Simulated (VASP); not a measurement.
# Al in VASP: single point with PBEsol

Aim: the single point of Al with PBEsol.

Everything below comes from runs of VASP 6.6.1. Logs are shortened: lines on timing, memory, paths and dates and some standing lists are left out, and cuts for length are marked.

## Step 1: The cell of the first run

The cell holds a slab with vacuum, 4 atoms: a = 2.898 Å, b = 2.898 Å, c = 29.474 Å, α = 90.00°, β = 90.00°, γ = 120.00°.

## Step 2: Single point, PBEsol

Contents of INCAR:

```
ALGO = Normal
DIPOL = 0.5 0.5 0.681
EDIFF = 1E-6
ENCUT = 400
GGA = PS
GGA_COMPAT = False
IDIPOL = 3
ISIF = 2
ISMEAR = 1
LASPH = True
LCHARG = False
LDIPOL = True
LREAL = False
LWAVE = False
NBANDS = 14
NELM = 120
NELMDL = -8
PREC = Accurate
SIGMA = 0.1
```

Contents of KPOINTS:

```
k-points
0
Gamma
  15 15 1
```

Contents of POSCAR:

```
Al
1.0
    1.4491942663      2.5100780992      0.0000000000
   -2.8983885325      0.0000000000      0.0000000000
    0.0000000000      0.0000000000     29.4741247818
Al
4
Direct
    0.6666666667      0.3333333333      0.5642924107
    0.3333333333      0.6666666667      0.6430933910
    0.0000000000      0.0000000000      0.7195443289
    0.6666666667      0.3333333333      0.7976498043
```

Potentials or basis: VASP PAW PBE potentials, release 64 (Al).

Run with:

```
$ cat potpaw_PBE.64/Al/POTCAR > POTCAR
$ mpirun -np 1 vasp_std > vasp.out
```

OUTCAR:

```text
EDIFF = 1E-6
   ENCUT = 400
   GGA = PS
   ISIF = 2
   ISMEAR = 1
   LASPH = True
   LREAL = False
   NELM = 120
   NELMDL = -8
   PREC = Accurate

 ion  position               nearest neighbor table
   1  0.667  0.333  0.564-   2 2.86   2 2.86   2 2.86
   2  0.333  0.667  0.643-   3 2.81   3 2.81   3 2.81   1 2.86   1 2.86   1 2.86
   3  0.000  0.000  0.720-   2 2.81   2 2.81   2 2.81   4 2.85   4 2.85   4 2.85
   4  0.667  0.333  0.798-   3 2.85   3 2.85   3 2.85

  LATTYP: Found a hexagonal cell.
 ALAT       =     2.8983885325
 C/A-ratio  =    10.1691420770

  Lattice vectors:

 A1 = (   1.4491942663,   2.5100780992,   0.0000000000)
 A2 = (  -2.8983885325,   0.0000000000,   0.0000000000)
 A3 = (   0.0000000000,   0.0000000000,  29.4741247818)

Analysis of symmetry for initial positions (statically):
=====================================================================
 Subroutine PRICEL returns:
 Original cell was already a primitive cell.

 Routine SETGRP: Setting up the symmetry group for a
 hexagonal supercell.

 Subroutine GETGRP returns: Found  6 space group operations
 (whereof  6 operations were pure point group operations)
 out of a pool of 24 trial point group operations.

The static configuration has the point symmetry C_3v.

Analysis of symmetry for dynamics (positions and initial velocities):
=====================================================================
 Subroutine PRICEL returns:
 Original cell was already a primitive cell.

 Routine SETGRP: Setting up the symmetry group for a
 hexagonal supercell.

 Subroutine GETGRP returns: Found  6 space group operations
 (whereof  6 operations were pure point group operations)
 out of a pool of 24 trial point group operations.

The dynamic configuration has the point symmetry C_3v.

 Subroutine INISYM returns: Found  6 space group operations
 (whereof  6 operations are pure point group operations),
 and found     1 'primitive' translations

----------------------------------------------------------------------------------------

                                     Primitive cell

  volume of cell :     214.4296

  direct lattice vectors                    reciprocal lattice vectors
     1.449194266  2.510078099  0.000000000     0.000000000  0.398393978  0.000000000
[... 108 lines left out ...]
   IMIX   =      4    mixing-type and parameters
     AMIX     =   0.40;   BMIX     =  1.00
     AMIX_MAG =   1.60;   BMIX_MAG =  1.00
  volume/ion in A,a.u.               =      53.61       361.76
  Fermi-wavevector in a.u.,A,eV,Ry     =   0.626191  1.183330  5.335055  0.392115
  Thomas-Fermi vector in A             =   1.687359
   LORBIT       =      0    0 simple, 1 ext, 2 COOP (PROOUT), +10 PAW based schemes
   GGA     = PS    functional components
   LHFCALC =     F    Hartree Fock is set to
   AEXX    =    0.0000 exact exchange contribution
   IVDW    =     0    specifies the selected vdW correction
   LEPSILON=     F    determine dielectric tensor
   LRPA    =     F    only Hartree local field effects (RPA)
 non-spin polarized calculation
 Methfessel and Paxton  Order N= 1 SIGMA  =   0.10
  energy-cutoff  :      400.00
  volume of cell :      214.43
 maximum number of plane-waves:      3931
 NGX is ok and might be reduce to    20

 dipolmoment           0.000000      0.000000     -0.001733 electrons x Angstroem

 number of electron      12.0000000 magnetization

 dipolmoment           0.000000      0.000000      0.000338 electrons x Angstroem

 Free energy of the ion-electron system (eV)
  ---------------------------------------------------
  ext. energy  EPLUGINS =         0.00000000
  ---------------------------------------------------
  free energy    TOTEN  =       -15.42427012 eV

  energy without entropy =      -15.42235694  energy(sigma->0) =      -15.42363240

 E-fermi :  -0.2838     XC(G=0):  -3.8225

 val. band max:       -0.3251151026   @ k =   0.3333   0.2000   0.0000
 cond. band min:      -0.2816675071   @ k =   0.2667   0.2667   0.0000
 fundamental gap:      0.0434475955
 Fermi energy:        -0.2838374167

 k-point     1 :       0.0000    0.0000    0.0000
  band No.  band energies     occupation
      1     -11.0215      2.00000
      2      -9.8739      2.00000
      3      -8.2407      2.00000
      4      -5.9010      2.00000
      5      -3.4966      2.00000
      6      -0.5237      2.00360
      7       2.0046      0.00000
      8       3.3771      0.00000
      9       3.6913      0.00000
     10       4.3023      0.00000
     11       4.4106      0.00000
     12       5.7183      0.00000
     13       5.7440      0.00000
     14       7.5544      0.00000
[... 377 lines left out ...]
      1      -4.6265      2.00000
      2      -4.5930      2.00000
      3      -3.5293      2.00000
      4      -3.5215      2.00000
      5      -2.1597      2.00000
      6      -1.6040      2.00000
      7      -0.3400      1.80447
      8       0.1278     -0.00000
      9       0.7628     -0.00000
     10       1.2599     -0.00000
     11       2.4683      0.00000
     12       2.6933      0.00000
     13       2.9346      0.00000
     14       4.7788      0.00000

 [... further k-points ...]

------------------------ aborting loop because EDIFF is reached ----------------------------------------

 vacuum level on the upper side and lower side of the slab       (xc-potential included)        -0.126        -0.133

  FORCE on cell =-STRESS in cart. coord.  units (eV):
  Direction    XX          YY          ZZ          XY          YZ          ZX
  --------------------------------------------------------------------------------------
  -------------------------------------------------------------------------------------
  Total       -2.3201369     -2.3201369     -0.3923156     -0.0000000      0.0000000      0.0000000
  in kB      -17.3356226    -17.3356226     -2.9313078     -0.0000000      0.0000000      0.0000000
  external PRESSURE =     -12.5341843 kB  Pullay stress =       0.0000000 kB

 VOLUME and BASIS-vectors are now :
 -----------------------------------------------------------------------------
  energy-cutoff  :      400.00
  volume of cell :      214.43
      direct lattice vectors                 reciprocal lattice vectors
     1.449194266  2.510078099  0.000000000     0.000000000  0.398393978  0.000000000
    -2.898388532  0.000000000  0.000000000    -0.345019306  0.199196989  0.000000000
     0.000000000  0.000000000 29.474124782     0.000000000  0.000000000  0.033928064

 POSITION                                       TOTAL-FORCE (eV/Angst)
 -----------------------------------------------------------------------------------
      0.00000      1.67339     16.63202        -0.000000      0.000000      0.104190
     -1.44919      0.83669     18.95461         0.000000      0.000000     -0.091513
      0.00000      0.00000     21.20794         0.000000     -0.000000      0.035815
      0.00000      1.67339     23.51003        -0.000000      0.000000     -0.048492
 -----------------------------------------------------------------------------------
    total drift:                                0.000000      0.000000     -0.000002

  FREE ENERGIE OF THE ION-ELECTRON SYSTEM (eV)
  ---------------------------------------------------
  free  energy   TOTEN  =       -15.4242701240 eV

  energy  without entropy=      -15.4223569374  energy(sigma->0) =      -15.42363240

 vacuum level on the upper side and lower side of the slab         3.612         3.604
```

OSZICAR:

```text
N       E                     dE             d eps       ncg     rms          rms(c)
DAV:   1     0.257940968256E+02    0.25794E+02   -0.32748E+03   756   0.479E+02
DAV:   2    -0.146900010999E+02   -0.40484E+02   -0.37988E+02  1070   0.929E+01
DAV:   3    -0.160486188504E+02   -0.13586E+01   -0.13453E+01  1032   0.176E+01
[... 19 lines left out ...]
DAV:  23    -0.154242408412E+02   -0.24837E-04   -0.93377E-07   800   0.302E-03    0.413E-03
DAV:  24    -0.154242580482E+02   -0.17207E-04   -0.55305E-07   720   0.211E-03    0.119E-03
DAV:  25    -0.154242655777E+02   -0.75295E-05   -0.22520E-07   736   0.103E-03    0.683E-04
DAV:  26    -0.154242693812E+02   -0.38035E-05   -0.17596E-07   728   0.675E-04    0.125E-04
DAV:  27    -0.154242701240E+02   -0.74277E-06   -0.21640E-08   686   0.284E-04
   1 F= -.15424270E+02 E0= -.15423632E+02  d E =-.191319E-02
```

stdout:

```text
POSCAR found type information on POSCAR Al
 POSCAR found :  1 types and       4 ions
 scaLAPACK will be used
 -----------------------------------------------------------------------------
|                                                                             |
|                                                                             |
|     You enforced a specific xc type in the INCAR file but a different       |
|     I HOPE YOU KNOW WHAT YOU ARE DOING!                                     |
|                                                                             |
 -----------------------------------------------------------------------------

 LDA part: xc-table for (Slater+PW92), standard interpolation
 POSCAR, INCAR and KPOINTS ok, starting setup
 FFT: planning ... GRIDC
 FFT: planning ... GRID_SOFT
 FFT: planning ... GRID
 WAVECAR not read
 entering main loop
```

Wall time 1.7 min (1 thread of Intel Xeon (Emerald Rapids), shared host); peak memory 0.27 GiB.

Results:

| Quantity | Value |
| --- | --- |
| Free energy | -15.4243 eV |
| Largest force | 0.104 eV/Å |
| Band gap on the k mesh | zero (bands 6 and 7 overlap by 1.91 eV) |

Forces in eV/Å, atoms in the order of the input:
```
Al   0.000  0.000  0.104
Al   0.000  0.000 -0.092
Al   0.000  0.000  0.036
Al   0.000  0.000 -0.048
```

Caveat: the PAW data sets were made with another functional, which shifts forces and pressure a little.

The gap in the log of VASP goes by the Fermi energy; the results here count the filled bands.